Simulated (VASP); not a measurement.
A run of VASP 6.6.1:

The input INCAR:

```
ALGO = Normal
EDIFF = 1E-6
ENCUT = 500
GGA = PE
GGA_COMPAT = F
ISIF = 2
ISMEAR = 0
LASPH = T
LCHARG = T
LELF = T
LREAL = F
LVHAR = T
LWAVE = F
NBANDS = 17
NELM = 120
PREC = Accurate
SIGMA = 0.01
```

Contents of KPOINTS:

```
k-points
0
Gamma
  2 2 2
```

File POSCAR:

```
PbS
1.0
    0.0000000000      3.3009775035      3.3009775035
    3.3009775035      0.0000000000      3.3009775035
    3.3009775035      3.3009775035      0.0000000000
Pb S
1 1
Direct
    0.0000000000      0.0000000000      0.0000000000
    0.2500000000      0.2500000000      0.2500000000
```

Potentials or basis: VASP PAW PBE potentials, release 64 (Pb_d, S).

The run is started by

```bash
$ cat potpaw_PBE.64/Pb_d/POTCAR potpaw_PBE.64/S/POTCAR > POTCAR
$ mpirun -np 1 vasp_std > vasp.out
```

Hardware: 1 thread of Intel(R) Xeon(R) Platinum 8375C CPU @ 2.90GHz (Ice Lake), on a shared host.

How long does it take, and how much memory?

It took 6.9 s on 1 thread of Intel(R) Xeon(R) Platinum 8375C CPU @ 2.90GHz (Ice Lake), on a shared host, peak memory 0.19 GiB. Counts: scf iterations 13, k points 3.
